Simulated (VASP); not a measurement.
A run of VASP 6.6.1 is set up as follows.

Contents of INCAR:

```
PREC = Accurate
ENCUT = 400
EDIFF = 1E-6
ISMEAR = 0
SIGMA = 0.05
LREAL = F
LASPH = T
NELM = 120
ALGO = Normal
ISIF = 2
LWAVE = F
LCHARG = F
LDIPOL = T
IDIPOL = 3
DIPOL = 0.5 0.5 0.275
GGA = PE
IVDW = 12
NBANDS = 18
GGA_COMPAT = F
NELMDL = -8
```

Contents of KPOINTS:

```
Automatic mesh
0
Gamma
  6 6 1
```

File POSCAR:

```
CdTeH2
1.0
    4.6795477151      0.0000000000      0.0000000000
   -2.3397738575      4.0526071995      0.0000000000
    0.0000000000      0.0000000000     18.5299487853
Cd Te H
1 1 2
Direct
    0.3333333333      0.6666666667      0.2444663414
    0.6666666667      0.3333333333      0.2158667596
   -0.1634750094      0.1634750094      0.3205593741
    0.1634750094     -0.1634750094      0.3205593741
```

Potentials or basis: VASP PAW PBE potentials, release 64 (Cd, Te, H).

The run is started by

```console
$ cat potpaw_PBE.64/Cd/POTCAR potpaw_PBE.64/Te/POTCAR potpaw_PBE.64/H/POTCAR > POTCAR
$ mpirun -np 1 vasp_std > vasp.out
```

Question: Predict the largest force.

Answer: 1.551 eV/Å.

Question: Predict the dispersion energy per atom.

Answer: -0.112 eV.

Forces on the atoms (eV/Å):
```
Cd  -0.301  0.174  1.156
Te   0.720 -0.416  0.481
H   -0.568  0.328 -1.406
H    0.149 -0.086 -0.231
```

The PBE+D3(BJ) single point behind this (4 atoms in its input) took 2 min of wall time on one MPI rank of Intel Xeon 6975P-C (Granite Rapids). The host was shared with other jobs.
